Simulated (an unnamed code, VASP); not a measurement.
**Cu: VASP beside the unnamed code**

INCAR

```
ALGO     = Fast           # electronic algorithm
EDIFF    = 1E-6           # SCF threshold, eV
ENCUT    = 520            # plane-wave cutoff, eV
GGA      = PS             # functional
ISIF     = 2              # what is computed and relaxed
ISMEAR   = 0              # smearing method
LASPH    = True           # aspherical terms in the spheres
LCHARG   = False          # write CHGCAR
LREAL    = False          # projectors in reciprocal space
LWAVE    = False          # write WAVECAR
NBANDS   = 18             # bands
NELM     = 60             # most SCF steps
PREC     = Accurate       # precision mode
SIGMA    = 0.15           # smearing width, eV
```

The input KPOINTS:

```
k-points
0
Gamma
  28 28 26
```

File POSCAR:

```
Cu
1.0
    1.2490350629     -4.0714489437      0.0000000000
    1.2490350629      4.0714489437      0.0000000000
    0.0000000000      0.0000000000      2.3342738382
Cu
2
Direct
    0.1338530444      0.8661469556      0.2500000000
    0.8661469556      0.1338530444      0.7500000000
```

Input for the unnamed code:

```yaml
crystal:
  lattice:
    - [1.2490350629, -4.0714489437, 0.0]
    - [1.2490350629, 4.0714489437, 0.0]
    - [0.0, 0.0, 2.3342738382]
  atoms:
    - { symbol: Cu, position: [0.1338530444, 0.8661469556, 0.25] }
    - { symbol: Cu, position: [0.8661469556, 0.1338530444, 0.75] }
basis:
  ecutwfc: 420
kpoints:
  mp_grid: { grid: [28, 28, 26] }
hamiltonian:
  xc: pbesol
scf:
  occupations: { method: gaussian, width: 0.15 }
output:
  forces: true
  stress: true
  eigenvalues: true
```

Alike in both runs: task single point; functional PBEsol; k mesh 28 × 28 × 26; occupations gaussian, width 0.15 eV; no spin polarisation.

```csv
,VASP,unnamed code
version,VASP 6.6.1,unnamed code
potentials or method,"VASP PAW PBE potentials, release 64 (Cu)","scalar-relativistic, plane waves, PAW"
plane-wave cutoff (eV),520,420
valence electrons in the cell,22,38
```

The unnamed code gave:

| Property | Result |
| --- | --- |
| gap on the k mesh at the Fermi level (eV) | none |
| pressure (GPa) | 1.9 |
| traceless stress, the component that is largest in VASP (GPa) | 13.92 |
| rms of the force components (eV/Å) | 0.018 |

Estimate VASP's values.

gap on the k mesh at the Fermi level (eV): none; pressure (GPa): 2.9; traceless stress, the component that is largest in VASP (GPa): 13.96; rms of the force components (eV/Å): 0.016.

VASP's potentials were made for PBE, not for PBEsol. Atom by atom the forces differ by 0.002 eV/Å (rms over components). A gap of «none» marks a metal or a gap that the smearing closes. The functional is the same, so the differences come from potentials, cutoffs and numerics. VASP's potentials hold 22 valence electrons a cell and the unnamed code's 38, so a difference there can come from the potentials and not from the codes.

Time and hardware:

- unnamed code: 37 s of wall time on 1 thread of an Intel Xeon 6975P-C (Granite Rapids), started by `dft run input.yaml --threads 1 --pin off --max-ram 2560MiB --backend cpu --events-out ev --progress --plain --runs-dir out`.

Each run was timed once on a host shared with other jobs, which can slow it. A time includes anything else that the run computed. The unnamed code was a development build. These times show the scale of the cost.
